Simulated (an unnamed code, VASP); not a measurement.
**Two plane-wave programs on Ba**

INCAR

```
PREC = Accurate
ENCUT = 520
EDIFF = 1E-7
ISMEAR = -1
SIGMA = 0.1
LREAL = F
LASPH = T
NELM = 60
ALGO = Normal
ISIF = 2
LWAVE = F
LCHARG = T
GGA = B5
ALDAX = 1.0
AGGAX = 1.0
AGGAC = 1.0
ALDAC = 0.0
LELF = T
LVHAR = T
NBANDS = 11
```

File KPOINTS:

```
Automatic mesh
0
Gamma
  14 14 14
```

The input POSCAR:

```
Ba
1.0
   -2.5169543009      2.5169543009      2.5169543009
    2.5169543009     -2.5169543009      2.5169543009
    2.5169543009      2.5169543009     -2.5169543009
Ba
1
Direct
    0.0000000000      0.0000000000      0.0000000000
```

Input for the unnamed code:

```yaml
crystal:
  lattice:
    - [-2.5169543009, 2.5169543009, 2.5169543009]
    - [2.5169543009, -2.5169543009, 2.5169543009]
    - [2.5169543009, 2.5169543009, -2.5169543009]
  atoms:
    - { symbol: Ba, position: [0.0, 0.0, 0.0] }
hamiltonian:
  xc: blyp
  pseudopotentials:
    kind: paw
    paw:
      Ba: "pseudopotentials/Ba.paw"
basis:
  ecutwfc: 420
  fft_grid_basis: typed
kpoints:
  mp_grid: { grid: [14, 14, 14], shift: [0, 0, 0] }
magnetization:
  spin_polarized: false
scf:
  occupations: { method: fermi_dirac, width: 0.1 }
output:
  stress: true
```

Alike in both runs: task single point; functional BLYP; k mesh 14 × 14 × 14; occupations fermi-dirac, width 0.1 eV; no spin polarisation.

```csv
,VASP,unnamed code
version,VASP 6.6.1,unnamed code
potentials or method,"VASP PAW PBE potentials, release 64 (Ba_sv)","plane waves (420 eV) with PAW, scalar-relativistic"
plane-wave cutoff (eV),520,420
valence electrons in the cell,10,10
```

|  | VASP | unnamed code | unnamed code less VASP |
| --- | --- | --- | --- |
| pressure (GPa) | 0.4 | 0.4 | -0.05 |

VASP's potentials were made for PBE, not for BLYP.

Spin-orbit coupling is off throughout.
